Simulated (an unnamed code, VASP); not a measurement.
**Na: VASP beside the unnamed code**

File INCAR:

```
SYSTEM = Na
  PREC = Accurate
  ENCUT = 520
  EDIFF = 1E-6
  ISMEAR = 0
  SIGMA = 0.15
  LREAL = .False.
  LASPH = .True.
  NELM = 60
  ALGO = Fast
  ISIF = 2
  LWAVE = .False.
  LCHARG = .False.
  NBANDS = 10
```

KPOINTS

```
regular mesh
0
Gamma
  18 18 18
  0 0 0
```

File POSCAR:

```
Na
1.0
   -1.4803630498      1.7599920530      2.4149777552
    1.7599920530     -1.4803630498      2.4149777552
    1.6794910170      1.6794910170     -2.2158497880
Na
1
Direct
    0.0000000000      0.0000000000      0.0000000000
```

Input for the unnamed code:

```yaml
crystal:
  lattice:
    - [-1.4803630498, 1.759992053, 2.4149777552]
    - [1.759992053, -1.4803630498, 2.4149777552]
    - [1.679491017, 1.679491017, -2.215849788]
  atoms:
    - { symbol: Na, position: [0.0, 0.0, 0.0] }
basis:
  ecutwfc: 520.0
kpoints:
  mp_grid: { grid: [18, 18, 18] }
hamiltonian:
  xc: lda
  pseudopotentials: { kind: paw }
scf:
  occupations: { method: gaussian, width: 0.15 }
output:
  forces: true
  stress: true
  eigenvalues: true
```

Change from the starting cell: equal engineering shear yz, xz and xy +0.1100, equal normal strain along x, y and z -0.0500.

Alike in both runs: task single point; functional LDA; k mesh 18 × 18 × 18; occupations gaussian, width 0.15 eV; no spin polarisation.

```csv
,VASP,unnamed code
version,VASP 6.6.1,unnamed code
potentials or method,"VASP PAW LDA potentials, release 64 (Na_pv)","scalar-relativistic, plane waves, PAW"
plane-wave cutoff (eV),520,520
valence electrons in the cell,7,9
```

```tsv
	VASP	unnamed code	unnamed code less VASP
gap on the k mesh at the Fermi level (eV)	none	none	-
pressure (GPa)	2.0	2.1	+0.17
traceless stress, the component that is largest in VASP (GPa)	-0.86	-0.86	+0.004
```

LDA's correlation is that of Perdew and Zunger in VASP and of Perdew and Wang (1992) in the unnamed code. A gap of «none» marks a metal or a gap that the smearing closes. VASP's potentials hold 7 valence electrons a cell and the unnamed code's 9, so a difference there can come from the potentials and not from the codes.

How long it took:

- unnamed code: 38 s of wall time on 1 thread of an Arm Neoverse N1, started by `dft run input.yaml --threads 1 --pin off --max-ram 2048MiB --backend cpu --events-out ev --progress --plain --runs-dir out`.

Each run was timed once on a host shared with other jobs, which can slow it. A run may also have computed things that aren't shown. The unnamed code was a development build. These times show the scale of the cost.
